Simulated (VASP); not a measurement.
# K (Pm-3m) in VASP: single point with PBE+D3(BJ)

Aim: the single point of K with PBE+D3(BJ).

Program: VASP 6.6.1. These are calculated values, not measurements. Logs are shortened: lines on timing, memory, paths and dates and some standing lists are left out, and cuts for length are marked.

### Step 1. The cell of the first run

The structure is cubic, space group Pm-3m (No. 221). Conventional cell: a = 3.982 Å, b = 3.982 Å, c = 3.982 Å, α = 90.00°, β = 90.00°, γ = 90.00°. K (site symmetry m-3m) has 6 K at 3.98 Å within 5.2 Å.

This isn't the form of K at room conditions, which is bcc.

### Step 2. Single point, PBE+D3(BJ)

Contents of INCAR:

```
  PREC = Accurate
  ENCUT = 500
  EDIFF = 1E-6
  ISMEAR = -1
  SIGMA = 0.15
  LREAL = False
  LASPH = True
  NELM = 120
  ALGO = Normal
  ISIF = 2
  LWAVE = False
  LCHARG = False
  GGA = PE
  IVDW = 12
  NBANDS = 10
  GGA_COMPAT = False
```

Contents of KPOINTS:

```
Automatic mesh
0
Gamma
  6 6 6
```

Contents of POSCAR:

```
K
1.0
    3.9816830000      0.0000000000      0.0000000000
    0.0000000000      3.9816830000      0.0000000000
    0.0000000000      0.0000000000      3.9816830000
K
1
Direct
    0.5000000000      0.5000000000      0.5000000000
```

Potentials or basis: VASP PAW PBE potentials, release 64 (K_sv).

The run is started by

```console
$ cat potpaw_PBE.64/K_sv/POTCAR > POTCAR
$ mpirun -np 1 vasp_std > vasp.out
```

OUTCAR:

```text
PREC = Accurate
   ENCUT = 500
   EDIFF = 1E-6
   ISMEAR = -1
   LREAL = False
   LASPH = True
   NELM = 120
   ISIF = 2
   GGA = PE
   IVDW = 12
 IVDW          = 12

 ion  position               nearest neighbor table
   1  0.500  0.500  0.500-

  LATTYP: Found a simple cubic cell.
 ALAT       =     3.9816830000

  Lattice vectors:

 A1 = (   3.9816830000,   0.0000000000,   0.0000000000)
 A2 = (   0.0000000000,   3.9816830000,   0.0000000000)
 A3 = (   0.0000000000,   0.0000000000,   3.9816830000)

Analysis of symmetry for initial positions (statically):
=====================================================================
 Subroutine PRICEL returns:
 Original cell was already a primitive cell.

 Routine SETGRP: Setting up the symmetry group for a
 simple cubic supercell.

 Subroutine GETGRP returns: Found 48 space group operations
 (whereof 48 operations were pure point group operations)
 out of a pool of 48 trial point group operations.

The static configuration has the point symmetry O_h .

Analysis of symmetry for dynamics (positions and initial velocities):
=====================================================================
 Subroutine PRICEL returns:
 Original cell was already a primitive cell.

 Routine SETGRP: Setting up the symmetry group for a
 simple cubic supercell.

 Subroutine GETGRP returns: Found 48 space group operations
 (whereof 48 operations were pure point group operations)
 out of a pool of 48 trial point group operations.

The dynamic configuration has the point symmetry O_h .

 Subroutine INISYM returns: Found 48 space group operations
 (whereof 48 operations are pure point group operations),
 and found     1 'primitive' translations

----------------------------------------------------------------------------------------

                                     Primitive cell

  volume of cell :      63.1248

  direct lattice vectors                    reciprocal lattice vectors
     3.981683000  0.000000000  0.000000000     0.251150079  0.000000000  0.000000000
     0.000000000  3.981683000  0.000000000     0.000000000  0.251150079  0.000000000
     0.000000000  0.000000000  3.981683000     0.000000000  0.000000000  0.251150079

  length of vectors
     3.981683000  3.981683000  3.981683000     0.251150079  0.251150079  0.251150079

  position of ions in fractional coordinates (direct lattice)
     0.500000000  0.500000000  0.500000000

  ion indices of the primitive-cell ions
   primitive index   ion index
                 1           1

----------------------------------------------------------------------------------------

 KPOINTS: Automatic mesh

Automatic generation of k-mesh.
 Grid dimensions read from file:
 generate k-points for:    6    6    6

 Generating k-lattice:

  Cartesian coordinates                     Fractional coordinates (reciprocal lattice)
     0.041858346  0.000000000  0.000000000     0.166666667  0.000000000  0.000000000
     0.000000000  0.041858346  0.000000000     0.000000000  0.166666667  0.000000000
     0.000000000  0.000000000  0.041858346     0.000000000  0.000000000  0.166666667

  Length of vectors
     0.041858346  0.041858346  0.041858346

  Shift w.r.t. Gamma in fractional coordinates (k-lattice)
     0.000000000  0.000000000  0.000000000

 Subroutine IBZKPT returns following result:
 ===========================================

 Found     20 irreducible k-points:

 Following reciprocal coordinates:
            Coordinates               Weight
  0.000000  0.000000  0.000000      1.000000
  0.166667  0.000000  0.000000      6.000000
  0.333333  0.000000  0.000000      6.000000
  0.500000  0.000000  0.000000      3.000000
  0.166667  0.166667  0.000000     12.000000
  0.333333  0.166667  0.000000     24.000000
[... 12 lines left out ...]
  0.500000  0.500000  0.333333      6.000000
  0.500000  0.500000  0.500000      1.000000
   k-points           NKPTS =     20   k-points in BZ     NKDIM =     20   number of bands    NBANDS=     10
   number of dos      NEDOS =    301   number of ions     NIONS =      1
   total plane-waves  NPLWV =  27000
   dimension x,y,z NGX =    30 NGY =   30 NGZ =   30
   dimension x,y,z NGXF=    60 NGYF=   60 NGZF=   60
   ions per type =               1
   NGX,Y,Z   is equivalent  to a cutoff of  12.53, 12.53, 12.53 a.u.
   NGXF,Y,Z  is equivalent  to a cutoff of  25.05, 25.05, 25.05 a.u.
 SYSTEM =  unknown system
   PREC   = accura    normal or accurate (medium, high low for compatibility)
   ISTART =      0    job   : 0-new  1-cont  2-samecut
   ICHARG =      2    charge: 1-file 2-atom 10-const
   ISPIN  =      1    spin polarized calculation?
   LNONCOLLINEAR =      F non collinear calculations
   LSORBIT =      F    spin-orbit coupling
   LASPH  =      T    aspherical Exc in radial PAW
   ENCUT  =  500.0 eV  36.75 Ry    6.06 a.u.   7.26  7.26  7.26*2*pi/ulx,y,z
   NELM   =    120;   NELMIN=  2; NELMDL= -5     # of ELM steps
   EDIFF  = 0.1E-05   stopping-criterion for ELM
   LREAL  =      F    real-space projection
   EDIFFG = 0.1E-04   stopping-criterion for IOM
   NSW    =      0    number of steps for IOM
   IBRION =     -1    ionic relax: 0-MD 1-quasi-New 2-CG
   NFREE  =      0    steps in history (QN), initial steepest desc. (CG)
   ISIF   =      2    stress and relaxation
   ISYM   =      2    0-nonsym 1-usesym 2-fastsym
   POTIM  = 0.5000    time-step for ionic-motion
   TEBEG  =    0.0;   TEEND  =   0.0 temperature during run
   PSTRESS=    0.0 pullay stress
   NELECT =       9.0000    total number of electrons
   NUPDOWN=      -1.0000    fix difference up-down
   EMIN   =  10.00;   EMAX   =-10.00  energy-range for DOS
   EFERMI =   0.00;   METHOD = LEGACY
   ISMEAR =    -1;   SIGMA  =   0.15  broadening in eV -4-tet -1-fermi 0-gaus
   EFERMI_NEDOS =   21; number of points for ismear=-14 and -15
   IALGO  =     38    algorithm
   IMIX   =      4    mixing-type and parameters
     AMIX     =   0.40;   BMIX     =  1.00
     AMIX_MAG =   1.60;   BMIX_MAG =  1.00
  volume/ion in A,a.u.               =      63.12       425.99
  Fermi-wavevector in a.u.,A,eV,Ry     =   0.855242  1.616173  9.951829  0.731439
  Thomas-Fermi vector in A             =   1.971961
   LORBIT       =      0    0 simple, 1 ext, 2 COOP (PROOUT), +10 PAW based schemes
   GGA     = PE    functional components
   LHFCALC =     F    Hartree Fock is set to
   AEXX    =    0.0000 exact exchange contribution
   IVDW    =    12    specifies the selected vdW correction
   LEPSILON=     F    determine dielectric tensor
   LRPA    =     F    only Hartree local field effects (RPA)
 non-spin polarized calculation
  energy-cutoff  :      500.00
  volume of cell :       63.12
 maximum number of plane-waves:      1628
 NGX is ok and might be reduce to    30
   NGX = 15   NGY = 15   NGZ = 15

 number of electron       8.9999998 magnetization

 Free energy of the ion-electron system (eV)
  ---------------------------------------------------
  ext. energy  EPLUGINS =         0.00000000
  ---------------------------------------------------
  free energy    TOTEN  =        -0.92793359 eV

  energy without entropy =       -0.86876758  energy(sigma->0) =       -0.89835059

 E-fermi :   0.3173     XC(G=0):  -6.0288

 val. band max:        0.2965587409   @ k =   0.5000   0.0000   0.0000
 cond. band min:       0.3405149417   @ k =   0.3333   0.3333   0.1667
 fundamental gap:      0.0439562008
 Fermi energy:         0.3173379820

 k-point     1 :       0.0000    0.0000    0.0000
  band No.  band energies     occupation
      1     -32.0073      2.00000
      2     -15.4134      2.00000
      3     -15.4134      2.00000
      4     -15.4134      2.00000
      5      -2.1007      2.00000
      6       3.1781      0.00000
      7       3.1781      0.00000
      8       6.9462      0.00000
      9       6.9463      0.00000
     10       6.9463      0.00000

 k-point     2 :       0.1667    0.0000    0.0000
  band No.  band energies     occupation
      1     -32.0045      2.00000
      2     -15.4588      2.00000
      3     -15.4095      2.00000
      4     -15.4095      2.00000
      5      -1.7922      2.00000
      6       2.9665      0.00000
      7       3.3210      0.00000
      8       6.1769      0.00000
      9       6.1770      0.00000
     10       6.8330      0.00000

 k-point     3 :       0.3333    0.0000    0.0000
  band No.  band energies     occupation
      1     -31.9987      2.00000
      2     -15.5477      2.00000
      3     -15.4017      2.00000
      4     -15.4017      2.00000
      5      -0.9222      1.99948
      6       1.8890      0.00006
      7       3.6567      0.00000
      8       5.4624      0.00000
      9       5.4624      0.00000
     10       7.0157      0.00000

 k-point     4 :       0.5000    0.0000    0.0000
  band No.  band energies     occupation
      1     -31.9958      2.00000
      2     -15.5914      2.00000
      3     -15.3978      2.00000
      4     -15.3978      2.00000
      5       0.2966      1.06915
      6       0.4691      0.53317
      7       3.8614      0.00000
      8       5.2057      0.00000
      9       5.2057      0.00000
     10       7.1174      0.00000

 k-point     5 :       0.1667    0.1667    0.0000
  band No.  band energies     occupation
      1     -32.0016      2.00000
      2     -15.4564      2.00000
      3     -15.4521      2.00000
      4     -15.4057      2.00000
      5      -1.4913      1.99999
      6       3.0880      0.00000
      7       3.2092      0.00000
      8       5.2823      0.00000
      9       6.0733      0.00000
     10       6.5802      0.00000

 k-point     6 :       0.3333    0.1667    0.0000
  band No.  band energies     occupation
      1     -31.9959      2.00000
      2     -15.5421      2.00000
      3     -15.4452      2.00000
      4     -15.3980      2.00000
      5      -0.6451      1.99673
      6       2.0890      0.00001
      7       3.5769      0.00000
      8       4.8147      0.00000
      9       5.5547      0.00000
     10       6.5634      0.00000
[... 131 lines left out ...]
 k-point    17 :       0.3333    0.3333    0.3333
  band No.  band energies     occupation
      1     -31.9820      2.00000
      2     -15.5185      2.00000
      3     -15.5129      2.00000
      4     -15.5129      2.00000
      5       0.9646      0.02638
      6       2.9644      0.00000
      7       2.9644      0.00000
      8       4.2272      0.00000
      9       5.0371      0.00000
     10       5.0371      0.00000

 k-point    18 :       0.5000    0.3333    0.3333
  band No.  band energies     occupation
      1     -31.9792      2.00000
      2     -15.5553      2.00000
      3     -15.5112      2.00000
      4     -15.5077      2.00000
      5       1.5899      0.00041
      6       2.3607      0.00000
      7       2.9543      0.00000
      8       4.6716      0.00000
      9       4.8652      0.00000
     10       5.4067      0.00000

 k-point    19 :       0.5000    0.5000    0.3333
  band No.  band energies     occupation
      1     -31.9765      2.00000
      2     -15.5495      2.00000
      3     -15.5495      2.00000
      4     -15.5043      2.00000
      5       2.0151      0.00002
      6       2.6089      0.00000
      7       2.6089      0.00000
      8       4.4509      0.00000
      9       5.5855      0.00000
     10       5.5866      0.00000

 k-point    20 :       0.5000    0.5000    0.5000
  band No.  band energies     occupation
      1     -31.9738      2.00000
      2     -15.5438      2.00000
      3     -15.5438      2.00000
      4     -15.5438      2.00000
      5       2.5125      0.00000
      6       2.5125      0.00000
      7       2.5125      0.00000
      8       4.8663      0.00000
      9       5.5806      0.00000
     10       5.5806      0.00000

------------------------ aborting loop because EDIFF is reached ----------------------------------------

 Edisp (eV)   -0.12943

 E8    (eV) :    -0.0689

  FORCE on cell =-STRESS in cart. coord.  units (eV):
  Direction    XX          YY          ZZ          XY          YZ          ZX
  --------------------------------------------------------------------------------------
  -------------------------------------------------------------------------------------
  Total       0.23607     0.23607     0.23607     0.00000     0.00000     0.00000
  in kB       5.99170     5.99170     5.99170     0.00000     0.00000     0.00000
  external pressure =        5.99 kB  Pullay stress =        0.00 kB

 VOLUME and BASIS-vectors are now :
 -----------------------------------------------------------------------------
  energy-cutoff  :      500.00
  volume of cell :       63.12
      direct lattice vectors                 reciprocal lattice vectors
     3.981683000  0.000000000  0.000000000     0.251150079  0.000000000  0.000000000
     0.000000000  3.981683000  0.000000000     0.000000000  0.251150079  0.000000000
     0.000000000  0.000000000  3.981683000     0.000000000  0.000000000  0.251150079

 POSITION                                       TOTAL-FORCE (eV/Angst)
 -----------------------------------------------------------------------------------
      1.99084      1.99084      1.99084         0.000000      0.000000      0.000000
 -----------------------------------------------------------------------------------
    total drift:                                0.000000      0.000000      0.000000

  FREE ENERGIE OF THE ION-ELECTRON SYSTEM (eV)
  ---------------------------------------------------
  free  energy   TOTEN  =        -1.0573611173 eV

  energy  without entropy=       -0.9981951097  energy(sigma->0) =       -1.02777811
```

It took 4.2 s on 1 thread of AMD EPYC 9R45 (Zen 5), shared host; peak memory 0.13 GiB.

What came out:

```
Free energy                : -1.0574 eV
Pressure                   : 0.6 GPa
Band gap on the k mesh     : zero (an odd number of electrons rules out a gap without spin polarisation)
Dispersion energy per atom : -0.129 eV
```

Levels at points of the mesh, in eV from the Fermi level:
| k point | band 1 | band 2 | band 3 | band 4 | band 5 | band 6 | band 7 | band 8 |
| --- | --- | --- | --- | --- | --- | --- | --- | --- |
| (0.00, 0.00, 0.00) | -32.32 | -15.73 | -15.73 | -15.73 | -2.42 | 2.86 | 2.86 | 6.63 |
| (0.50, 0.00, 0.00) | -32.31 | -15.91 | -15.72 | -15.72 | -0.02 | 0.15 | 3.54 | 4.89 |
| (0.50, 0.50, 0.00) | -32.30 | -15.88 | -15.88 | -15.70 | 0.88 | 2.38 | 2.57 | 2.57 |
| (0.50, 0.50, 0.50) | -32.29 | -15.86 | -15.86 | -15.86 | 2.20 | 2.20 | 2.20 | 4.55 |

Caveat: three body term missing.
